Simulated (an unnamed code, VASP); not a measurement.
# Two plane-wave programs on GaN

The input INCAR:

```
PREC     = Accurate       # precision mode
ENCUT    = 520            # plane-wave cutoff, eV
EDIFF    = 1E-6           # SCF threshold, eV
ISMEAR   = 0              # smearing method
SIGMA    = 0.04           # smearing width, eV
LREAL    = F              # projectors in reciprocal space
LASPH    = T              # aspherical terms in the spheres
NELM     = 120            # most SCF steps
ALGO     = Normal         # electronic algorithm
ISIF     = 2              # what is computed and relaxed
LWAVE    = F              # write WAVECAR
LCHARG   = F              # write CHGCAR
LDIPOL   = T            
IDIPOL   = 3            
DIPOL    = 0.5 0.5 0.651
GGA      = PS             # functional
NBANDS   = 16             # bands
GGA_COMPAT= F            
NELMDL   = -8
```

KPOINTS

```
Automatic mesh
0
Gamma
  12 12 1
```

File POSCAR:

```
GaN
1.0
    3.2262872128      0.0000000000      0.0000000000
   -1.6131436064      2.7940466862      0.0000000000
    0.0000000000      0.0000000000     21.9600000000
Ga N
1 1
Direct
    0.3333333333      0.6666666667      0.6503674555
    0.0000000000      0.0000000000      0.6511252542
```

Input for the unnamed code:

```yaml
crystal:
  lattice:
    - [3.2262872128, 0.0, 0.0]
    - [-1.6131436064, 2.7940466862, 0.0]
    - [0.0, 0.0, 21.96]
  atoms:
    - { symbol: Ga, position: [0.3333333333, 0.6666666667, 0.6503674555] }
    - { symbol: "N", position: [0.0, 0.0, 0.6511252542] }
basis:
  ecutwfc: 420
kpoints:
  mp_grid: { grid: [12, 12, 1] }
hamiltonian:
  xc: pbesol
  pseudopotentials: { kind: paw, paw: { folder: soft_1 } }
scf:
  occupations: { method: gaussian, width: 0.04 }
  n_extra_bands: 6
  max_iter: 160
output:
  forces: true
  eigenvalues: true
efield:
  axis: 3
  dipole_correction: true
```

Alike in both runs: task single point; functional PBEsol; k mesh 12 × 12 × 1; occupations gaussian, width 0.04 eV; no spin polarisation.

|  | VASP | unnamed code |
| --- | --- | --- |
| version | VASP 6.6.1 | unnamed code |
| potentials or method | VASP PAW PBE potentials, release 64 (Ga_d, N), cutoff 520 eV | scalar-relativistic, plane waves, PAW |
| valence electrons in the cell | 18 | 18 |

The unnamed code gave:

```
gap on the k mesh at the Fermi level (eV) : 2.08
least direct gap on the mesh (eV)         : 2.43
rms of the force components (eV/Å)        : 0.038
```

Task: Estimate VASP's values.

Result: gap on the k mesh at the Fermi level (eV): 2.09; least direct gap on the mesh (eV): 2.44; rms of the force components (eV/Å): 0.039.

VASP's potentials were made for PBE, not for PBEsol, and the unnamed code warns of the same on its side. Atom by atom the forces differ by 0.001 eV/Å (rms over components).

Time and hardware:

- unnamed code: 2.9 s of wall time on 2 threads of an Intel Xeon Platinum 8488C (Sapphire Rapids), started by `dft run input.yaml --threads 2 --pin off --max-ram 5120MiB --backend cpu --events-out ev --progress --plain --runs-dir out`.

Each run was timed once on a host shared with other jobs, which can slow it. A run may also have computed things that aren't shown. The unnamed code was a development build.
